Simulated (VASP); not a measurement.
# Cr (Fd-3m) in VASP: single point with r2SCAN

Aim: the single point of Cr with r2SCAN.

Program: VASP 6.6.1. These are calculated values, not measurements. Logs are shortened: lines on timing, memory, paths and dates and some standing lists are left out, and cuts for length are marked.

## (1) The cell of the first run

Symmetry: Fd-3m, No. 227, cubic system. The conventional cell has a = 5.045 Å, b = 5.045 Å, c = 5.045 Å, α = 90.00°, β = 90.00°, γ = 90.00°. Within 2.9 Å of Cr (site symmetry -43m) lie 4 Cr at 2.18 Å.

This isn't the form of Cr at room conditions, which is bcc.

## (2) Single point, r2SCAN

The input, POSCAR:

```
Cr
1.0
    0.0000000000      2.5227134080      2.5227134080
    2.5227134080      0.0000000000      2.5227134080
    2.5227134080      2.5227134080      0.0000000000
Cr
2
Direct
    0.1250000000      0.1250000000      0.1250000000
    0.8750000000      0.8750000000      0.8750000000
```

The input, INCAR.step1:

```
SYSTEM = Cr
ALGO     = Normal         ! electronic algorithm
EDIFF    = 1E-5           ! SCF threshold, eV
ENCUT    = 550            ! plane-wave cutoff, eV
GGA      = PE             ! functional
GGA_COMPAT= .False.      
ISMEAR   = -1             ! smearing method
LASPH    = .True.         ! aspherical terms in the spheres
LCHARG   = .False.        ! write CHGCAR
LREAL    = .False.        ! projectors in reciprocal space
LWAVE    = .True.         ! write WAVECAR
NBANDS   = 19             ! bands
NELM     = 120            ! most SCF steps
PREC     = Accurate       ! precision mode
SIGMA    = 0.1            ! smearing width, eV
```

The input, INCAR.step2:

```
SYSTEM = Cr
ALGO     = Normal         ! electronic algorithm
EDIFF    = 1E-6           ! SCF threshold, eV
ENCUT    = 550            ! plane-wave cutoff, eV
GGA_COMPAT= .False.      
ISIF     = 2              ! what is computed and relaxed
ISMEAR   = -1             ! smearing method
ISTART   = 1            
LASPH    = .True.         ! aspherical terms in the spheres
LCHARG   = .False.        ! write CHGCAR
LMIXTAU  = .True.       
LREAL    = .False.        ! projectors in reciprocal space
LWAVE    = .False.        ! write WAVECAR
METAGGA  = R2SCAN         ! meta-GGA
NBANDS   = 19             ! bands
NELM     = 120            ! most SCF steps
PREC     = Accurate       ! precision mode
SIGMA    = 0.1            ! smearing width, eV
```

The input, KPOINTS:

```
k-points
0
Gamma
  6 6 6
  0 0 0
```

Potentials or basis: VASP PAW PBE potentials, release 64 (Cr_pv).

The run is started by

```bash
$ cat potpaw_PBE.64/Cr_pv/POTCAR > POTCAR
$ cp INCAR.step1 INCAR
$ mpirun -np 1 vasp_std > vasp.out
$ cp INCAR.step2 INCAR
$ mpirun -np 1 vasp_std > vasp.out
```

OUTCAR:

```text
SYSTEM = Cr
   EDIFF = 1E-6
   ENCUT = 550
   ISIF = 2
   ISMEAR = -1
   ISTART = 1
   LASPH = .True.
   LREAL = .False.
   METAGGA = R2SCAN
   NELM = 120
   PREC = Accurate

 ion  position               nearest neighbor table
   1  0.125  0.125  0.125-   2 2.18   2 2.18   2 2.18   2 2.18
   2  0.875  0.875  0.875-   1 2.18   1 2.18   1 2.18   1 2.18

  LATTYP: Found a face centered cubic cell.
 ALAT       =     5.0454268160

  Lattice vectors:

 A1 = (   0.0000000000,   2.5227134080,   2.5227134080)
 A2 = (   2.5227134080,   0.0000000000,   2.5227134080)
 A3 = (   2.5227134080,   2.5227134080,   0.0000000000)

Analysis of symmetry for initial positions (statically):
=====================================================================
 Subroutine PRICEL returns:
 Original cell was already a primitive cell.

 Routine SETGRP: Setting up the symmetry group for a
 face centered cubic supercell.

 Subroutine GETGRP returns: Found 48 space group operations
 (whereof 12 operations were pure point group operations)
 out of a pool of 48 trial point group operations.

The static configuration has the point symmetry D_3d.
 The point group associated with its full space group is O_h .

Analysis of symmetry for dynamics (positions and initial velocities):
=====================================================================
 Subroutine PRICEL returns:
 Original cell was already a primitive cell.

 Routine SETGRP: Setting up the symmetry group for a
 face centered cubic supercell.

 Subroutine GETGRP returns: Found 48 space group operations
 (whereof 12 operations were pure point group operations)
 out of a pool of 48 trial point group operations.

The dynamic configuration has the point symmetry D_3d.
 The point group associated with its full space group is O_h .

 Subroutine INISYM returns: Found 48 space group operations
 (whereof 12 operations are pure point group operations),
 and found     1 'primitive' translations

----------------------------------------------------------------------------------------

                                     Primitive cell

  volume of cell :      32.1095

  direct lattice vectors                    reciprocal lattice vectors
     0.000000000  2.522713408  2.522713408    -0.198199287  0.198199287  0.198199287
     2.522713408  0.000000000  2.522713408     0.198199287 -0.198199287  0.198199287
     2.522713408  2.522713408  0.000000000     0.198199287  0.198199287 -0.198199287

  length of vectors
     3.567655516  3.567655516  3.567655516     0.343291236  0.343291236  0.343291236

  position of ions in fractional coordinates (direct lattice)
     0.125000000  0.125000000  0.125000000
     0.875000000  0.875000000  0.875000000

  ion indices of the primitive-cell ions
   primitive index   ion index
                 1           1
                 2           2

----------------------------------------------------------------------------------------

 KPOINTS: k-points

Automatic generation of k-mesh.
 Grid dimensions read from file:
 generate k-points for:    6    6    6

 Generating k-lattice:

  Cartesian coordinates                     Fractional coordinates (reciprocal lattice)
    -0.033033215  0.033033215  0.033033215     0.166666667  0.000000000  0.000000000
     0.033033215 -0.033033215  0.033033215     0.000000000  0.166666667  0.000000000
     0.033033215  0.033033215 -0.033033215     0.000000000  0.000000000  0.166666667

  Length of vectors
     0.057215206  0.057215206  0.057215206

  Shift w.r.t. Gamma in fractional coordinates (k-lattice)
     0.000000000  0.000000000  0.000000000

 Subroutine IBZKPT returns following result:
 ===========================================

 Found     16 irreducible k-points:

 Following reciprocal coordinates:
            Coordinates               Weight
  0.000000  0.000000  0.000000      1.000000
  0.166667  0.000000  0.000000      8.000000
  0.333333  0.000000  0.000000      8.000000
  0.500000  0.000000  0.000000      4.000000
  0.166667  0.166667  0.000000      6.000000
  0.333333  0.166667  0.000000     24.000000
[... 8 lines left out ...]
 -0.333333  0.333333  0.166667     24.000000
 -0.333333  0.500000  0.166667     12.000000
   k-points           NKPTS =     16   k-points in BZ     NKDIM =     16   number of bands    NBANDS=     19
   number of dos      NEDOS =    301   number of ions     NIONS =      2
   total plane-waves  NPLWV =  21952
   dimension x,y,z NGX =    28 NGY =   28 NGZ =   28
   dimension x,y,z NGXF=    56 NGYF=   56 NGZF=   56
   ions per type =               2
   NGX,Y,Z   is equivalent  to a cutoff of  13.05, 13.05, 13.05 a.u.
   NGXF,Y,Z  is equivalent  to a cutoff of  26.09, 26.09, 26.09 a.u.
 SYSTEM =  Cr
   PREC   = accura    normal or accurate (medium, high low for compatibility)
   ISTART =      1    job   : 0-new  1-cont  2-samecut
   ICHARG =      0    charge: 1-file 2-atom 10-const
   ISPIN  =      1    spin polarized calculation?
   LNONCOLLINEAR =      F non collinear calculations
   LSORBIT =      F    spin-orbit coupling
   LASPH  =      T    aspherical Exc in radial PAW
   ENCUT  =  550.0 eV  40.42 Ry    6.36 a.u.   6.82  6.82  6.82*2*pi/ulx,y,z
   NELM   =    120;   NELMIN=  2; NELMDL=  0     # of ELM steps
   EDIFF  = 0.1E-05   stopping-criterion for ELM
   LREAL  =      F    real-space projection
   EDIFFG = 0.1E-04   stopping-criterion for IOM
   NSW    =      0    number of steps for IOM
   IBRION =     -1    ionic relax: 0-MD 1-quasi-New 2-CG
   NFREE  =      0    steps in history (QN), initial steepest desc. (CG)
   ISIF   =      2    stress and relaxation
   ISYM   =      2    0-nonsym 1-usesym 2-fastsym
   POTIM  = 0.5000    time-step for ionic-motion
   TEBEG  =    0.0;   TEEND  =   0.0 temperature during run
   PSTRESS=    0.0 pullay stress
   NELECT =      24.0000    total number of electrons
   NUPDOWN=      -1.0000    fix difference up-down
   EMIN   =  10.00;   EMAX   =-10.00  energy-range for DOS
   EFERMI =   0.00;   METHOD = LEGACY
   ISMEAR =    -1;   SIGMA  =   0.10  broadening in eV -4-tet -1-fermi 0-gaus
   EFERMI_NEDOS =   21; number of points for ismear=-14 and -15
   IALGO  =     38    algorithm
   IMIX   =      4    mixing-type and parameters
     AMIX     =   0.40;   BMIX     =  1.00
     AMIX_MAG =   1.60;   BMIX_MAG =  1.00
  volume/ion in A,a.u.               =      16.05       108.34
  Fermi-wavevector in a.u.,A,eV,Ry     =   1.485710  2.807584 30.032598  2.207334
  Thomas-Fermi vector in A             =   2.599087
   LORBIT       =      0    0 simple, 1 ext, 2 COOP (PROOUT), +10 PAW based schemes
   METAGGA = R2SCAN    functional components
   LHFCALC =     F    Hartree Fock is set to
   AEXX    =    0.0000 exact exchange contribution
   IVDW    =     0    specifies the selected vdW correction
   LEPSILON=     F    determine dielectric tensor
   LRPA    =     F    only Hartree local field effects (RPA)
 non-spin polarized calculation
  energy-cutoff  :      550.00
  volume of cell :       32.11
 maximum number of plane-waves:       960
   NGX = 13   NGY = 13   NGZ = 13

 number of electron      24.0000020 magnetization

 Free energy of the ion-electron system (eV)
  ---------------------------------------------------
  ext. energy  EPLUGINS =         0.00000000
  ---------------------------------------------------
  free energy    TOTEN  =       -24.98778977 eV

  energy without entropy =      -24.86670080  energy(sigma->0) =      -24.92724529

 E-fermi :   6.5342     XC(G=0): -12.3574

 val. band max:        6.4892440923   @ k =   0.3333   0.1667   0.0000
 cond. band min:       6.6285726585   @ k =   0.5000   0.1667   0.0000
 fundamental gap:      0.1393285663
 Fermi energy:         6.5341662000

 k-point     1 :       0.0000    0.0000    0.0000
  band No.  band energies     occupation
      1     -37.7292      2.00000
      2     -37.7292      2.00000
      3     -37.7292      2.00000
      4     -36.8147      2.00000
      5     -36.8147      2.00000
      6     -36.8147      2.00000
[... 11 lines left out ...]
     18      11.0931      0.00000
     19      11.1180      0.00000

 k-point     2 :       0.1667    0.0000    0.0000
  band No.  band energies     occupation
      1     -37.7589      2.00000
      2     -37.7588      2.00000
      3     -37.7301      2.00000
      4     -36.8204      2.00000
      5     -36.7845      2.00000
      6     -36.7844      2.00000
[... 11 lines left out ...]
     18      11.0922      0.00000
     19      11.1205      0.00000

 k-point     3 :       0.3333    0.0000    0.0000
  band No.  band energies     occupation
      1     -37.8133      2.00000
      2     -37.8132      2.00000
      3     -37.7345      2.00000
      4     -36.8288      2.00000
      5     -36.7290      2.00000
      6     -36.7289      2.00000
[... 11 lines left out ...]
     18      11.0798      0.00000
     19      11.1162      0.00000

 k-point     4 :       0.5000    0.0000    0.0000
  band No.  band energies     occupation
      1     -37.8385      2.00000
      2     -37.8384      2.00000
      3     -37.7380      2.00000
      4     -36.8315      2.00000
      5     -36.7032      2.00000
      6     -36.7032      2.00000
[... 11 lines left out ...]
     18      10.7430      0.00000
     19      11.1069      0.00000

 k-point     5 :       0.1667    0.1667    0.0000
  band No.  band energies     occupation
      1     -37.7932      2.00000
      2     -37.7931      2.00000
      3     -37.6708      2.00000
      4     -36.8817      2.00000
      5     -36.7501      2.00000
      6     -36.7501      2.00000
[... 11 lines left out ...]
     18      11.0920      0.00000
     19      11.1220      0.00000
[... 158 lines left out ...]
      2     -37.9498      2.00000
      3     -37.2886      2.00000
      4     -37.2886      2.00000
      5     -36.5913      2.00000
      6     -36.5913      2.00000
[... 11 lines left out ...]
     18      10.8850      0.00000
     19      11.2883      0.00000

 k-point    14 :       0.5000    0.3333    0.1667
  band No.  band energies     occupation
      1     -37.9344      2.00000
      2     -37.8829      2.00000
      3     -37.5240      2.00000
      4     -37.0369      2.00000
      5     -36.6602      2.00000
      6     -36.6161      2.00000
[... 11 lines left out ...]
     18      11.0747      0.00000
     19      11.1184      0.00000

 k-point    15 :      -0.3333    0.3333    0.1667
  band No.  band energies     occupation
      1     -37.9628      2.00000
      2     -37.9079      2.00000
      3     -37.4565      2.00000
      4     -37.1033      2.00000
      5     -36.6360      2.00000
      6     -36.5914      2.00000
[... 11 lines left out ...]
     18      10.6245      0.00000
     19      11.0983      0.00000

 k-point    16 :      -0.3333    0.5000    0.1667
  band No.  band energies     occupation
      1     -37.9534      2.00000
      2     -37.9534      2.00000
      3     -37.2824      2.00000
      4     -37.2824      2.00000
      5     -36.5939      2.00000
      6     -36.5939      2.00000
[... 11 lines left out ...]
     18      10.8693      0.00000
     19      11.2661      0.00000

------------------------ aborting loop because EDIFF is reached ----------------------------------------

  FORCE on cell =-STRESS in cart. coord.  units (eV):
  Direction    XX          YY          ZZ          XY          YZ          ZX
  --------------------------------------------------------------------------------------
  -------------------------------------------------------------------------------------
  Total        0.2723595      0.2723595      0.2723595      0.0000000     -0.0000000      0.0000000
  in kB       13.5899964     13.5899964     13.5899964      0.0000000     -0.0000000      0.0000000
  external PRESSURE =      13.5899964 kB  Pullay stress =       0.0000000 kB

 VOLUME and BASIS-vectors are now :
 -----------------------------------------------------------------------------
  energy-cutoff  :      550.00
  volume of cell :       32.11
      direct lattice vectors                 reciprocal lattice vectors
     0.000000000  2.522713408  2.522713408    -0.198199287  0.198199287  0.198199287
     2.522713408  0.000000000  2.522713408     0.198199287 -0.198199287  0.198199287
     2.522713408  2.522713408  0.000000000     0.198199287  0.198199287 -0.198199287

 POSITION                                       TOTAL-FORCE (eV/Angst)
 -----------------------------------------------------------------------------------
      0.63068      0.63068      0.63068        -0.000000     -0.000000     -0.000000
      4.41475      4.41475      4.41475         0.000000      0.000000      0.000000
 -----------------------------------------------------------------------------------
    total drift:                                0.000000     -0.000000     -0.000000

  FREE ENERGIE OF THE ION-ELECTRON SYSTEM (eV)
  ---------------------------------------------------
  free  energy   TOTEN  =       -24.9877897736 eV

  energy  without entropy=      -24.8667007990  energy(sigma->0) =      -24.92724529
```

It took 36 s on 1 thread of Intel Xeon 8481C, shared host; peak memory 0.16 GiB.

Results:

| Item | Value |
| --- | --- |
| Free energy | -24.9878 eV |
| Pressure | 1.4 GPa |
| Band gap on the k mesh | zero (bands 12 and 13 overlap by 0.61 eV) |

Levels at points of the mesh, in eV from the Fermi level:
| k point | band 9 | band 10 | band 11 | band 12 | band 13 | band 14 | band 15 | band 16 |
| --- | --- | --- | --- | --- | --- | --- | --- | --- |
| (0.00, 0.00, 0.00) | -1.52 | -1.20 | -1.20 | -1.20 | 1.20 | 1.20 | 1.20 | 3.55 |
| (0.50, 0.00, 0.00) | -1.44 | -1.44 | -1.20 | -1.20 | -0.10 | 2.10 | 2.10 | 3.03 |
| (0.50, 0.50, 0.00) | -1.11 | -1.11 | -0.11 | -0.11 | 0.97 | 0.97 | 3.24 | 3.24 |

Caveat: the PAW data sets were made with another functional, which shifts forces and pressure a little; the run has no spin polarisation.

The gap in the log of VASP goes by the Fermi energy; the results here count the filled bands.